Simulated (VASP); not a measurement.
# CuO (P-6m2) in VASP: further runs, part 2 of 3

VASP 6.6.1.

**3. Single point, PBE+U, collinear spin**

INCAR

```
SYSTEM = CuO
ALGO = Normal
EDIFF = 1E-6
ENCUT = 820
GGA = PE
GGA_COMPAT = .FALSE.
ISIF = 2
ISMEAR = 0
ISPIN = 2
LASPH = .TRUE.
LCHARG = .FALSE.
LDAU = .TRUE.
LDAUJ = 0 0
LDAUL = 2 -1
LDAUPRINT = 1
LDAUTYPE = 2
LDAUU = 6 0
LMAXMIX = 4
LORBIT = 11
LREAL = .FALSE.
LWAVE = .FALSE.
MAGMOM = 1 0
NBANDS = 24
NELM = 200
PREC = Accurate
SIGMA = 0.05
```

KPOINTS

```
k-points
0
G
  8 8 7
  0 0 0
```

POSCAR

```
CuO
1.0
    2.8363251100      0.0000000000      0.0000000000
   -1.4181625500      2.4563296000      0.0000000000
    0.0000000000      0.0000000000      2.7681127800
Cu O
1 1
Direct
    0.0000000000      0.0000000000      0.0000000000
    0.6666666667      0.3333333333      0.5000000000
```

Potentials or basis: VASP PAW PBE potentials, release 64 (Cu_sv_GW, O).

The run is started by

```console
> cat potpaw_PBE.64/Cu_sv_GW/POTCAR potpaw_PBE.64/O/POTCAR > POTCAR
> mpirun -np 1 vasp_std > vasp.out
```

OUTCAR:

```text
SYSTEM = CuO
   EDIFF = 1E-6
   ENCUT = 820
   GGA = PE
   ISIF = 2
   ISMEAR = 0
   ISPIN = 2
   LASPH = .TRUE.
   LORBIT = 11
   LREAL = .FALSE.
   NELM = 200
   PREC = Accurate

 ion  position               nearest neighbor table
   1  0.000  0.000  0.000-   2 2.14   2 2.14   2 2.14   2 2.14   2 2.14   2 2.14
   2  0.667  0.333  0.500-   1 2.14   1 2.14   1 2.14   1 2.14   1 2.14   1 2.14

  LATTYP: Found a hexagonal cell.
 ALAT       =     2.8363251100
 C/A-ratio  =     0.9759504544

  Lattice vectors:

 A1 = (   2.8363251100,   0.0000000000,   0.0000000000)
 A2 = (  -1.4181625500,   2.4563296000,   0.0000000000)
 A3 = (   0.0000000000,   0.0000000000,   2.7681127800)

Analysis of symmetry for initial positions (statically):
=====================================================================
 Subroutine PRICEL returns:
 Original cell was already a primitive cell.

 Routine SETGRP: Setting up the symmetry group for a
 hexagonal supercell.

 Subroutine GETGRP returns: Found 12 space group operations
 (whereof 12 operations were pure point group operations)
 out of a pool of 24 trial point group operations.

The static configuration has the point symmetry D_3h.

Analysis of symmetry for dynamics (positions and initial velocities):
=====================================================================
 Subroutine PRICEL returns:
 Original cell was already a primitive cell.

 Routine SETGRP: Setting up the symmetry group for a
 hexagonal supercell.

 Subroutine GETGRP returns: Found 12 space group operations
 (whereof 12 operations were pure point group operations)
 out of a pool of 24 trial point group operations.

The dynamic configuration has the point symmetry D_3h.

Analysis of structural, dynamic, and magnetic symmetry:
=====================================================================
 Subroutine PRICEL returns:
 Original cell was already a primitive cell.

 Routine SETGRP: Setting up the symmetry group for a
 hexagonal supercell.

 Subroutine GETGRP returns: Found 12 space group operations
 (whereof 12 operations were pure point group operations)
 out of a pool of 24 trial point group operations.

The overall configuration has the point symmetry D_3h.

 Subroutine INISYM returns: Found 12 space group operations
 (whereof 12 operations are pure point group operations),
 and found     1 'primitive' translations

----------------------------------------------------------------------------------------

                                     Primitive cell

  volume of cell :      19.2853

  direct lattice vectors                    reciprocal lattice vectors
     2.836325110  0.000000000  0.000000000     0.352568892  0.203555744  0.000000000
    -1.418162550  2.456329600  0.000000000     0.000000000  0.407111489  0.000000000
     0.000000000  0.000000000  2.768112780     0.000000000  0.000000000  0.361256957

  length of vectors
[... 110 lines left out ...]
   J (eV)           for each species LDAUJ =   0.0  0.0
   GGA     = PE    functional components
   LHFCALC =     F    Hartree Fock is set to
   AEXX    =    0.0000 exact exchange contribution
   IVDW    =     0    specifies the selected vdW correction
   LEPSILON=     F    determine dielectric tensor
   LRPA    =     F    only Hartree local field effects (RPA)
 spin polarized calculation
 Gauss-broadening in eV      SIGMA  =   0.05
  energy-cutoff  :      820.00
  volume of cell :       19.29
 maximum number of plane-waves:      1057
 NGX is ok and might be reduce to    28

atom =   1  type =  1  l = 2

 onsite density matrix

spin component  1

  0.9477  0.0000 -0.0000  0.0000 -0.0000
  0.0000  0.9689 -0.0000  0.0000  0.0000
 -0.0000 -0.0000  0.9467  0.0000  0.0000
  0.0000  0.0000  0.0000  0.9689 -0.0000
 -0.0000  0.0000  0.0000 -0.0000  0.9477

spin component  2

  0.9251 -0.0000 -0.0000 -0.0000 -0.0000
 -0.0000  0.7290 -0.0000  0.0000 -0.0000
 -0.0000 -0.0000  0.9442 -0.0000  0.0000
 -0.0000  0.0000 -0.0000  0.7290  0.0000
 -0.0000 -0.0000  0.0000  0.0000  0.9251

 occupancies and eigenvectors

  o =  0.7290  v =  0.0000  0.0000  0.0000  0.0000  0.0000 -0.0000  0.6081  0.0000 -0.7938 -0.0000      0.0000  0.0000  0.0000  0.0000  0.0000  0.0000  0.0000  0.0000  0.0000  0.0000
  o =  0.7290  v =  0.0000  0.0000  0.0000  0.0000  0.0000 -0.0000 -0.7938 -0.0000 -0.6081  0.0000      0.0000  0.0000  0.0000  0.0000  0.0000  0.0000  0.0000  0.0000  0.0000  0.0000
  o =  0.9251  v =  0.0000  0.0000  0.0000  0.0000  0.0000  0.9669 -0.0000  0.0000 -0.0000 -0.2553      0.0000  0.0000  0.0000  0.0000  0.0000  0.0000  0.0000  0.0000  0.0000  0.0000
  o =  0.9251  v =  0.0000  0.0000  0.0000  0.0000  0.0000 -0.2553 -0.0000  0.0000 -0.0000 -0.9669      0.0000  0.0000  0.0000  0.0000  0.0000  0.0000  0.0000  0.0000  0.0000  0.0000
  o =  0.9442  v =  0.0000  0.0000  0.0000  0.0000  0.0000 -0.0000 -0.0000  1.0000 -0.0000  0.0000      0.0000  0.0000  0.0000  0.0000  0.0000  0.0000  0.0000  0.0000  0.0000  0.0000
  o =  0.9467  v =  0.0000  0.0000  1.0000 -0.0000 -0.0000  0.0000  0.0000  0.0000  0.0000  0.0000      0.0000  0.0000  0.0000  0.0000  0.0000  0.0000  0.0000  0.0000  0.0000  0.0000
  o =  0.9477  v = -0.2781 -0.0000  0.0000 -0.0000 -0.9606  0.0000  0.0000  0.0000  0.0000  0.0000      0.0000  0.0000  0.0000  0.0000  0.0000  0.0000  0.0000  0.0000  0.0000  0.0000
  o =  0.9477  v =  0.9606 -0.0000 -0.0000 -0.0000 -0.2781  0.0000  0.0000  0.0000  0.0000  0.0000      0.0000  0.0000  0.0000  0.0000  0.0000  0.0000  0.0000  0.0000  0.0000  0.0000
  o =  0.9689  v =  0.0000 -0.6081  0.0000  0.7938  0.0000  0.0000  0.0000  0.0000  0.0000  0.0000      0.0000  0.0000  0.0000  0.0000  0.0000  0.0000  0.0000  0.0000  0.0000  0.0000
  o =  0.9689  v =  0.0000  0.7938 -0.0000  0.6081 -0.0000  0.0000  0.0000  0.0000  0.0000  0.0000      0.0000  0.0000  0.0000  0.0000  0.0000  0.0000  0.0000  0.0000  0.0000  0.0000

 number of electron      25.0000004 magnetization       1.0000443

 Free energy of the ion-electron system (eV)
  ---------------------------------------------------
  ext. energy  EPLUGINS =         0.00000000
  ---------------------------------------------------
  free energy    TOTEN  =        -6.64547033 eV

  energy without entropy =       -6.64472213  energy(sigma->0) =       -6.64509623

 E-fermi :   5.2876     XC(G=0): -12.6603

 val. band max:        5.2866889764   @ k =   0.1250   0.1250   0.0000
 cond. band min:       5.3341836208   @ k =   0.1250   0.1250   0.1429
 fundamental gap:      0.0474946444
 Fermi energy:         5.2875742145

 spin component 1

 k-point     1 :       0.0000    0.0000    0.0000
  band No.  band energies     occupation
      1    -105.5659      1.00000
      2     -63.1870      1.00000
      3     -62.8587      1.00000
      4     -62.8587      1.00000
      5     -13.9161      1.00000
      6       0.8273      1.00000
[... 1289 lines left out ...]
     23      39.5659      0.00000
     24      41.3107      0.00000

 [... further k-points ...]
[... 5 lines left out ...]
  --------------------------------------------------------------------------------------
  -------------------------------------------------------------------------------------
  Total        0.3083688      0.3083688     -0.9512617      0.0000000      0.0000000      0.0000000
  in kB       25.6185497     25.6185497    -79.0285773      0.0000001      0.0000000      0.0000000
  external PRESSURE =      -9.2638260 kB  Pullay stress =       0.0000000 kB

 VOLUME and BASIS-vectors are now :
 -----------------------------------------------------------------------------
  energy-cutoff  :      820.00
  volume of cell :       19.29
      direct lattice vectors                 reciprocal lattice vectors
     2.836325110  0.000000000  0.000000000     0.352568892  0.203555744  0.000000000
    -1.418162550  2.456329600  0.000000000     0.000000000  0.407111489  0.000000000
     0.000000000  0.000000000  2.768112780     0.000000000  0.000000000  0.361256957

 POSITION                                       TOTAL-FORCE (eV/Angst)
 -----------------------------------------------------------------------------------
      0.00000      0.00000      0.00000         0.000000      0.000000      0.000000
      1.41816      0.81878      1.38406        -0.000000     -0.000000      0.000000
 -----------------------------------------------------------------------------------
    total drift:                               -0.000000      0.000000      0.000000

  FREE ENERGIE OF THE ION-ELECTRON SYSTEM (eV)
  ---------------------------------------------------
  free  energy   TOTEN  =        -6.6454703312 eV

  energy  without entropy=       -6.6447221343  energy(sigma->0) =       -6.64509623

 total charge

# of ion       s       p       d       f       tot
--------------------------------------------------
    1        2.180   6.287   9.005   0.008  17.480
    2        1.579   3.320   0.000   0.000   4.898
--------------------------------------------------
tot          3.759   9.606   9.005   0.008  22.378

 magnetization (x)

# of ion       s       p       d       f       tot
--------------------------------------------------
    1       -0.008  -0.005   0.527   0.001   0.515
    2        0.006   0.458   0.000   0.000   0.464
--------------------------------------------------
tot         -0.002   0.452   0.527   0.001   0.978
```

stdout:

```text
POSCAR found type information on POSCAR CuO
 POSCAR found :  2 types and       2 ions
 scaLAPACK will be used
 LDA part: xc-table for (Slater+PW92), standard interpolation
 POSCAR, INCAR and KPOINTS ok, starting setup
 FFT: planning ... GRIDC
 FFT: planning ... GRID_SOFT
 FFT: planning ... GRID
 WAVECAR not read
 entering main loop
```

Wall time 69 s (1 thread of AMD EPYC 7R13 (Zen 3), shared host); peak memory 0.19 GiB.

Results:

- Free energy: -6.6455 eV
- Pressure: -0.9 GPa
- Band gap on the k mesh: zero (filled and empty bands overlap)
- Net moment: 1.00 μB per cell
- Site moments: Cu +0.52; O +0.46 μB
- Valence electrons inside the program's atomic spheres: Cu 17.48; O 4.90

Stress tensor (GPa, compression positive):
```
 2.56  0.00  0.00
 0.00  2.56  0.00
 0.00  0.00 -7.90
```

Eigenvalues of the final occupation matrices:
```tsv
site	spin	trace	eigenvalues
site 1 d	1	4.78	0.95 0.95 0.95 0.97 0.97
site 1 d	2	4.25	0.73 0.73 0.93 0.93 0.94
```

Caveat: the stress differs along the axes, from -8 to 3 GPa; a cell with one magnetic atom can't hold antiferromagnetic order, which such compounds often take.

[end of part 2 of 3]

The gap in the log of VASP goes by the Fermi energy; the results here count the filled bands.